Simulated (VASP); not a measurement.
# Li3H2: single point with LDA

Li3H2, a slab with vacuum:

```
CELL_PARAMETERS angstrom
2.88040 0.00000 0.00000
1.44020 2.49450 0.00000
0.00000 0.00000 22.52775
ATOMIC_POSITIONS crystal
Li 0.00000 0.00000 0.34624
Li 0.66667 0.66667 0.45064
Li 0.00000 0.00000 0.65376
H 0.33333 0.33333 0.39844
H 0.00000 0.00000 0.50284
```

```json
{"Program": "VASP 6.6.1", "Task": "single point", "Functional": "LDA", "Potentials or basis": "VASP PAW LDA potentials, release 64 (Li_sv, H)", "Cutoff": "650 eV", "k mesh": "6 × 6 × 1", "Occupations": "gaussian, width 0.1 eV", "Spin": "no spin polarisation"}
```

```yaml
Largest_force: 1.052 eV/Å
Band_gap_on_the_k_mesh: zero (an odd number of electrons rules out a gap without spin polarisation)
```

Forces on the atoms (eV/Å):
```
Li   0.000  0.000  0.767
Li   0.000  0.000  1.052
Li   0.000  0.000 -0.285
H    0.000  0.000 -0.913
H    0.000  0.000 -0.622
```

Levels at points of the mesh, in eV from the Fermi level:
```tsv
k point	band 2	band 3	band 4	band 5	band 6	band 7	band 8	band 9
(0.00, 0.00, 0.00)	-45.66	-43.57	-5.77	-2.83	-1.68	-0.62	1.13	3.45
(0.50, 0.00, 0.00)	-45.63	-43.55	-3.07	-0.15	1.17	2.24	4.62	4.79
```

Run time: 70 s on 1 thread of AMD EPYC (Zen 3), with other jobs on the host, peak memory 0.21 GiB.

Caveat: the k points lie up to 0.42 Å⁻¹ apart, too coarse for converged energies and pressures of a metal.
